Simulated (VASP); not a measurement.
# BN (P6_3mc) in VASP: further runs

The runs below take BN through single point, relaxation of cell and atoms, with LDA.

Program: VASP 6.6.1. These are calculated values, not measurements. Logs are shortened: lines on timing, memory, paths and dates and some standing lists are left out, and cuts for length are marked.

### Step 1. The cell of the first run

The structure is hexagonal, space group P6_3mc (No. 186). The conventional cell has a = 2.540 Å, b = 2.540 Å, c = 4.200 Å, α = 90.00°, β = 90.00°, γ = 120.00°. B (site symmetry 3m) has 4 N at 1.55 to 1.58 Å within 2.1 Å. N (site symmetry 3m) has 4 B at 1.55 to 1.58 Å within 2.1 Å.

### Step 2. Single point, LDA

File INCAR:

```
SYSTEM = BN
PREC = Accurate
ENCUT = 600
EDIFF = 1E-6
ISMEAR = 0
SIGMA = 0.1
LREAL = .False.
LASPH = .True.
NELM = 120
ALGO = Normal
ISIF = 2
LWAVE = .False.
LCHARG = .False.
GGA = CA
NBANDS = 16
GGA_COMPAT = .False.
```

File KPOINTS:

```
regular mesh
0
Gamma
  9 9 4
  0 0 0
```

File POSCAR:

```
BN
1.0
    2.5400000000      0.0000000000      0.0000000000
   -1.2700000000      2.1997045000      0.0000000000
    0.0000000000      0.0000000000      4.2000000000
B N
2 2
Direct
    0.3333333000      0.6666667000      0.0000000000
    0.6666667000      0.3333333000      0.5000000000
    0.3333333000      0.6666667000      0.3770000000
    0.6666667000      0.3333333000      0.8770000000
```

Potentials or basis: VASP PAW LDA potentials, release 64 (B, N).

Command:

```console
$ cat potpaw_LDA.64/B/POTCAR potpaw_LDA.64/N/POTCAR > POTCAR
$ mpirun -np 1 vasp_std > vasp.out
```

OUTCAR:

```text
SYSTEM = BN
   PREC = Accurate
   ENCUT = 600
   EDIFF = 1E-6
   ISMEAR = 0
   LREAL = .False.
   LASPH = .True.
   NELM = 120
   ISIF = 2
   GGA = CA

 ion  position               nearest neighbor table
   1  0.333  0.667  0.000-   4 1.55   4 1.55   4 1.55   3 1.58
   2  0.667  0.333  0.500-   3 1.55   3 1.55   3 1.55   4 1.58
   3  0.333  0.667  0.377-   2 1.55   2 1.55   2 1.55   1 1.58
   4  0.667  0.333  0.877-   1 1.55   1 1.55   1 1.55   2 1.58

  LATTYP: Found a hexagonal cell.
 ALAT       =     2.5400000000
 C/A-ratio  =     1.6535433071

  Lattice vectors:

 A1 = (   2.5400000000,   0.0000000000,   0.0000000000)
 A2 = (  -1.2700000000,   2.1997045000,   0.0000000000)
 A3 = (   0.0000000000,   0.0000000000,   4.2000000000)

Analysis of symmetry for initial positions (statically):
=====================================================================
 Subroutine PRICEL returns:
 Original cell was already a primitive cell.

 Routine SETGRP: Setting up the symmetry group for a
 hexagonal supercell.

 Subroutine GETGRP returns: Found 12 space group operations
 (whereof  6 operations were pure point group operations)
 out of a pool of 24 trial point group operations.

The static configuration has the point symmetry C_3v.
 The point group associated with its full space group is C_6v.

Analysis of symmetry for dynamics (positions and initial velocities):
=====================================================================
 Subroutine PRICEL returns:
 Original cell was already a primitive cell.

 Routine SETGRP: Setting up the symmetry group for a
 hexagonal supercell.

 Subroutine GETGRP returns: Found 12 space group operations
 (whereof  6 operations were pure point group operations)
 out of a pool of 24 trial point group operations.

The dynamic configuration has the point symmetry C_3v.
 The point group associated with its full space group is C_6v.

 Subroutine INISYM returns: Found 12 space group operations
 (whereof  6 operations are pure point group operations),
 and found     1 'primitive' translations

----------------------------------------------------------------------------------------

                                     Primitive cell

  volume of cell :      23.4664

  direct lattice vectors                    reciprocal lattice vectors
     2.540000000  0.000000000  0.000000000     0.393700787  0.227303258  0.000000000
    -1.270000000  2.199704500  0.000000000     0.000000000  0.454606516  0.000000000
[... 91 lines left out ...]
   EDIFFG = 0.1E-04   stopping-criterion for IOM
   NSW    =      0    number of steps for IOM
   IBRION =     -1    ionic relax: 0-MD 1-quasi-New 2-CG
   NFREE  =      0    steps in history (QN), initial steepest desc. (CG)
   ISIF   =      2    stress and relaxation
   ISYM   =      2    0-nonsym 1-usesym 2-fastsym
   POTIM  = 0.5000    time-step for ionic-motion
   TEBEG  =    0.0;   TEEND  =   0.0 temperature during run
   PSTRESS=    0.0 pullay stress
   NELECT =      16.0000    total number of electrons
   NUPDOWN=      -1.0000    fix difference up-down
   EMIN   =  10.00;   EMAX   =-10.00  energy-range for DOS
   EFERMI =   0.00;   METHOD = LEGACY
   ISMEAR =     0;   SIGMA  =   0.10  broadening in eV -4-tet -1-fermi 0-gaus
   EFERMI_NEDOS =   21; number of points for ismear=-14 and -15
   IALGO  =     38    algorithm
   IMIX   =      4    mixing-type and parameters
     AMIX     =   0.40;   BMIX     =  1.00
     AMIX_MAG =   1.60;   BMIX_MAG =  1.00
  volume/ion in A,a.u.               =       5.87        39.59
  Fermi-wavevector in a.u.,A,eV,Ry     =   1.440895  2.722897 28.248127  2.076179
  Thomas-Fermi vector in A             =   2.559588
   LORBIT       =      0    0 simple, 1 ext, 2 COOP (PROOUT), +10 PAW based schemes
   GGA     = CA    functional components
   LHFCALC =     F    Hartree Fock is set to
   AEXX    =    0.0000 exact exchange contribution
   IVDW    =     0    specifies the selected vdW correction
   LEPSILON=     F    determine dielectric tensor
   LRPA    =     F    only Hartree local field effects (RPA)
 non-spin polarized calculation
 Gauss-broadening in eV      SIGMA  =   0.10
  energy-cutoff  :      600.00
  volume of cell :       23.47
 maximum number of plane-waves:       801
   NGX = 11   NGY = 11   NGZ = 17

 number of electron      16.0000001 magnetization

 Free energy of the ion-electron system (eV)
  ---------------------------------------------------
  ext. energy  EPLUGINS =         0.00000000
  ---------------------------------------------------
  free energy    TOTEN  =       -38.75056291 eV

  energy without entropy =      -38.75056291  energy(sigma->0) =      -38.75056291

 E-fermi :   8.0754     XC(G=0): -13.1284

 val. band max:        7.5801807453   @ k =   0.0000   0.0000   0.0000
 cond. band min:      12.6904675255   @ k =   0.3333   0.3333   0.0000
 fundamental gap:      5.1102867801
 Fermi energy:         8.0753971608

 k-point     1 :       0.0000    0.0000    0.0000
  band No.  band energies     occupation
      1     -12.6936      2.00000
      2      -8.4365      2.00000
      3      -3.3548      2.00000
      4       5.4581      2.00000
      5       5.4581      2.00000
      6       7.4625      2.00000
[... 433 lines left out ...]
      3      -1.3829      2.00000
      4      -0.5879      2.00000
      5      -0.5879      2.00000
      6       1.2187      2.00000
[... 8 lines left out ...]
     15      23.9865      0.00000
     16      23.9865      0.00000

 [... further k-points ...]

------------------------ aborting loop because EDIFF is reached ----------------------------------------

  FORCE on cell =-STRESS in cart. coord.  units (eV):
  Direction    XX          YY          ZZ          XY          YZ          ZX
  --------------------------------------------------------------------------------------
  -------------------------------------------------------------------------------------
  Total       -0.9921485     -0.9921485     -0.9437450      0.0000000      0.0000000     -0.0000000
  in kB      -67.7391756    -67.7391740    -64.4344126      0.0000000      0.0000000     -0.0000000
  external PRESSURE =     -66.6375874 kB  Pullay stress =       0.0000000 kB

 VOLUME and BASIS-vectors are now :
 -----------------------------------------------------------------------------
  energy-cutoff  :      600.00
  volume of cell :       23.47
      direct lattice vectors                 reciprocal lattice vectors
     2.540000000  0.000000000  0.000000000     0.393700787  0.227303258  0.000000000
    -1.270000000  2.199704500  0.000000000     0.000000000  0.454606516  0.000000000
     0.000000000  0.000000000  4.200000000     0.000000000  0.000000000  0.238095238

 POSITION                                       TOTAL-FORCE (eV/Angst)
 -----------------------------------------------------------------------------------
     -0.00000      1.46647      0.00000         0.000000     -0.000000      0.237896
      1.27000      0.73323      2.10000        -0.000000      0.000000      0.237896
     -0.00000      1.46647      1.58340        -0.000000      0.000000     -0.237896
      1.27000      0.73323      3.68340         0.000000     -0.000000     -0.237896
 -----------------------------------------------------------------------------------
    total drift:                               -0.000077      0.000045     -0.000570

  FREE ENERGIE OF THE ION-ELECTRON SYSTEM (eV)
  ---------------------------------------------------
  free  energy   TOTEN  =       -38.7505629090 eV

  energy  without entropy=      -38.7505629090  energy(sigma->0) =      -38.75056291
```

OSZICAR:

```text
N       E                     dE             d eps       ncg     rms          rms(c)
DAV:   1     0.397697916560E+02    0.39770E+02   -0.92457E+03  1152   0.110E+03
DAV:   2    -0.387258671150E+02   -0.78496E+02   -0.72985E+02  1656   0.229E+02
DAV:   3    -0.410478899591E+02   -0.23220E+01   -0.23150E+01  1352   0.354E+01
DAV:   4    -0.410532649826E+02   -0.53750E-02   -0.53743E-02  1352   0.208E+00
DAV:   5    -0.410532789835E+02   -0.14001E-04   -0.14001E-04  1320   0.969E-02    0.925E+00
DAV:   6    -0.390284181880E+02    0.20249E+01   -0.25191E+00  1360   0.141E+01    0.422E+00
DAV:   7    -0.388154167003E+02    0.21300E+00   -0.27295E-01  1448   0.413E+00    0.256E+00
DAV:   8    -0.387521267377E+02    0.63290E-01   -0.80647E-02  1408   0.206E+00    0.258E-01
DAV:   9    -0.387506080025E+02    0.15187E-02   -0.25957E-03  1280   0.506E-01    0.141E-01
DAV:  10    -0.387505639994E+02    0.44003E-04   -0.16735E-04  1464   0.111E-01    0.169E-02
DAV:  11    -0.387505631260E+02    0.87339E-06   -0.13919E-05  1344   0.326E-02    0.116E-02
DAV:  12    -0.387505629090E+02    0.21700E-06   -0.14396E-06   720   0.110E-02
   1 F= -.38750563E+02 E0= -.38750563E+02  d E =-.778393E-14
```

stdout:

```text
POSCAR found type information on POSCAR B N
 POSCAR found :  2 types and       4 ions
 scaLAPACK will be used
 LDA part: xc-table for (Slater(with rela. corr.)+CA(PZ))
 , standard interpolation
 POSCAR, INCAR and KPOINTS ok, starting setup
 FFT: planning ... GRIDC
 FFT: planning ... GRID_SOFT
 FFT: planning ... GRID
 WAVECAR not read
 entering main loop
```

Run time: 10 s. Hardware: 1 thread of Intel Xeon 8481C, shared host; peak memory 0.13 GiB.

Results:

```yaml
Free_energy: -38.7506 eV
Pressure: -6.7 GPa
Largest_force: 0.238 eV/Å
Band_gap_on_the_k_mesh: 5.11 eV (least direct gap 8.27 eV)
```

Forces on the atoms (eV/Å):
```
B    0.000  0.000  0.238
B    0.000  0.000  0.238
N    0.000  0.000 -0.238
N    0.000  0.000 -0.238
```

Levels at points of the mesh, in eV from the valence-band top:
| k point | band 6 | band 7 | band 8 | band 9 | band 10 | band 11 |
| --- | --- | --- | --- | --- | --- | --- |
| (0.00, 0.00, 0.00) | -0.12 | 0.00 | 0.00 | 8.34 | 8.34 | 8.49 |
| (0.00, 0.00, 0.50) | -1.17 | -1.17 | -1.17 | 9.55 | 9.55 | 9.88 |

Caveat: the cell stands under tension. A k mesh can miss the band edges.

### Step 3. Relaxation of cell and atoms, LDA

File INCAR:

```
PREC = Accurate ; ENCUT = 600
EDIFF = 1E-7 ; ISMEAR = 0
SIGMA = 0.02 ; LREAL = False
LASPH = True ; NELM = 120
ALGO = Normal ; ISIF = 3
LWAVE = False ; LCHARG = False
GGA = CA ; IBRION = 2
NSW = 100 ; EDIFFG = -0.002
GGA_COMPAT = False ; NELMIN = 4
```

File KPOINTS:

```
regular mesh
0
Gamma
  12 12 6
```

POSCAR is that of step 2.

Potentials or basis: VASP PAW LDA potentials, release 64 (B, N).

Command:

```console
$ cat potpaw_LDA.64/B/POTCAR potpaw_LDA.64/N/POTCAR > POTCAR
$ mpirun -np 1 vasp_std > vasp.out
```

OUTCAR:

```text
PREC = Accurate
   ENCUT = 600
   EDIFF = 1E-7
   ISMEAR = 0
   LREAL = False
   LASPH = True
   NELM = 120
   ISIF = 3
   GGA = CA
   IBRION = 2
   NSW = 100
   EDIFFG = -0.002
   NELMIN = 4

 ion  position               nearest neighbor table
   1  0.333  0.667  0.000-   4 1.55   4 1.55   4 1.55   3 1.58
   2  0.667  0.333  0.500-   3 1.55   3 1.55   3 1.55   4 1.58
   3  0.333  0.667  0.377-   2 1.55   2 1.55   2 1.55   1 1.58
   4  0.667  0.333  0.877-   1 1.55   1 1.55   1 1.55   2 1.58

  LATTYP: Found a hexagonal cell.
 ALAT       =     2.5400000000
 C/A-ratio  =     1.6535433071

  Lattice vectors:

 A1 = (   2.5400000000,   0.0000000000,   0.0000000000)
 A2 = (  -1.2700000000,   2.1997045000,   0.0000000000)
 A3 = (   0.0000000000,   0.0000000000,   4.2000000000)

Analysis of symmetry for initial positions (statically):
=====================================================================
 Subroutine PRICEL returns:
 Original cell was already a primitive cell.

 Routine SETGRP: Setting up the symmetry group for a
 hexagonal supercell.

 Subroutine GETGRP returns: Found 12 space group operations
 (whereof  6 operations were pure point group operations)
 out of a pool of 24 trial point group operations.

The static configuration has the point symmetry C_3v.
 The point group associated with its full space group is C_6v.

Analysis of symmetry for dynamics (positions and initial velocities):
[... 358 lines left out ...]
  ---------------------------------------------------
  ext. energy  EPLUGINS =         0.00000000
  ---------------------------------------------------
  free energy    TOTEN  =       -38.76180026 eV

  energy without entropy =      -38.76180026  energy(sigma->0) =      -38.76180026

 E-fermi :   8.0016     XC(G=0): -13.2135

 val. band max:        7.8612993753   @ k =   0.0000   0.0000   0.0000
 cond. band min:      12.7698697094   @ k =   0.3333   0.3333   0.0000
 fundamental gap:      4.9085703340
 Fermi energy:         8.0016057935

 k-point     1 :       0.0000    0.0000    0.0000
  band No.  band energies     occupation
      1     -12.6710      2.00000
      2      -8.3420      2.00000
      3      -3.3235      2.00000
      4       5.6766      2.00000
      5       5.6766      2.00000
      6       7.5672      2.00000
      7       7.8613      2.00000
      8       7.8613      2.00000
      9      16.1953      0.00000
     10      16.1953      0.00000
     11      16.4797      0.00000
     12      17.7691      0.00000
[... 331 lines left out ...]
 k-point    24 :       0.3333    0.0000    0.1667
  band No.  band energies     occupation
      1     -10.1557      2.00000
      2      -7.2646      2.00000
      3      -1.1397      2.00000
      4       0.3386      2.00000
      5       1.8290      2.00000
      6       3.4377      2.00000
      7       5.2806      2.00000
      8       5.8990      2.00000
      9      14.7339      0.00000
     10      16.1754      0.00000
     11      18.7945      0.00000
     12      18.9788      0.00000

 [... further k-points ...]

------------------------ aborting loop because EDIFF is reached ----------------------------------------

  FORCE on cell =-STRESS in cart. coord.  units (eV):
  Direction    XX          YY          ZZ          XY          YZ          ZX
  --------------------------------------------------------------------------------------
  -------------------------------------------------------------------------------------
  Total       -0.0007535     -0.0007535      0.0057704      0.0000000      0.0000000      0.0000000
  in kB       -0.0523565     -0.0523565      0.4009289      0.0000000      0.0000000      0.0000000
  external PRESSURE =       0.0987387 kB  Pullay stress =       0.0000000 kB
[... 19 lines left out ...]
  FREE ENERGIE OF THE ION-ELECTRON SYSTEM (eV)
  ---------------------------------------------------
  free  energy   TOTEN  =       -38.7618002630 eV

  energy  without entropy=      -38.7618002630  energy(sigma->0) =      -38.76180026

 reached required accuracy - stopping structural energy minimisation
```

OSZICAR:

```text
N       E                     dE             d eps       ncg     rms          rms(c)
DAV:   1     0.540300641241E+02    0.54030E+02   -0.94802E+03  1824   0.145E+03
DAV:   2    -0.385308069169E+02   -0.92561E+02   -0.86702E+02  2620   0.276E+02
DAV:   3    -0.410406038772E+02   -0.25098E+01   -0.25006E+01  2428   0.449E+01
[... 44 lines left out ...]
       N       E                     dE             d eps       ncg     rms          rms(c)
DAV:   1    -0.387618053306E+02   -0.14453E-04   -0.85832E-04  2288   0.284E-01    0.150E-02
DAV:   2    -0.387618024228E+02    0.29078E-05   -0.19061E-05  2208   0.439E-02    0.829E-03
DAV:   3    -0.387618002710E+02    0.21517E-05   -0.29638E-06  2344   0.186E-02    0.149E-03
DAV:   4    -0.387618002630E+02    0.80777E-08   -0.43262E-07  1984   0.606E-03
   6 F= -.38761800E+02 E0= -.38761800E+02  d E =-.110405E-04
```

Wall time 58 s (1 thread of Intel Xeon 8481C, shared host); peak memory 0.14 GiB.

Results:

```
Free energy                           : -38.7618 eV
Relaxed volume                        : 5.76 Å³/atom
Relaxed cell                          : a = 2.525 Å, b = 2.525 Å, c = 4.177 Å, α = 90.00°, β = 90.00°, γ = 120.00°
Space group after relaxing (to 0.1 Å) : P6_3mc (No. 186)
Energy gained by relaxing             : 2.8 meV/atom
Ionic steps                           : 6
Pressure after relaxing               : 0.0 GPa
Band gap on the k mesh                : 4.91 eV (least direct gap 8.27 eV)
```

The path:
| step | energy change (eV) | largest force (eV/Å) | pressure (GPa) | volume (Å³) |
| --- | --- | --- | --- | --- |
| 1 | 0.0000 | 0.2384 | -6.66 | 23.47 |
| 2 | 0.0016 | 0.3017 | 7.40 | 22.65 |
| 3 | -0.0112 | 0.0047 | -0.08 | 23.06 |
| 4 | -0.0112 | 0.0100 | 0.05 | 23.06 |
| 5 | -0.0112 | 0.0125 | -0.04 | 23.06 |
| 6 | -0.0112 | 0.0017 | 0.01 | 23.06 |

Final structure:
```
B N
1.0
     2.52470    0.00000    0.00000
    -1.26235    2.18646    0.00000
     0.00000    0.00000    4.17731
B N
2 2
Direct
  0.33333 0.66667 0.00129
  0.66667 0.33333 0.50129
  0.33333 0.66667 0.37571
  0.66667 0.33333 0.87571
```

Levels at points of the mesh, in eV from the valence-band top:
```
           k point  band 4  band 5  band 6  band 7  band 8  band 9  band 10  band 11  band 12
(0.00, 0.00, 0.00)   -2.18   -2.18   -0.29    0.00    0.00    8.33     8.33     8.62     9.91
(0.50, 0.00, 0.00)   -7.92   -7.04   -5.13   -4.59   -2.17    6.70     7.88    10.59    11.64
(0.00, 0.00, 0.50)   -5.81   -1.21   -1.21   -1.21   -1.21    9.68     9.68     9.92     9.92
(0.50, 0.00, 0.50)  -10.23   -3.88   -3.88   -3.66   -3.66    6.58     6.58    10.13    10.13
```
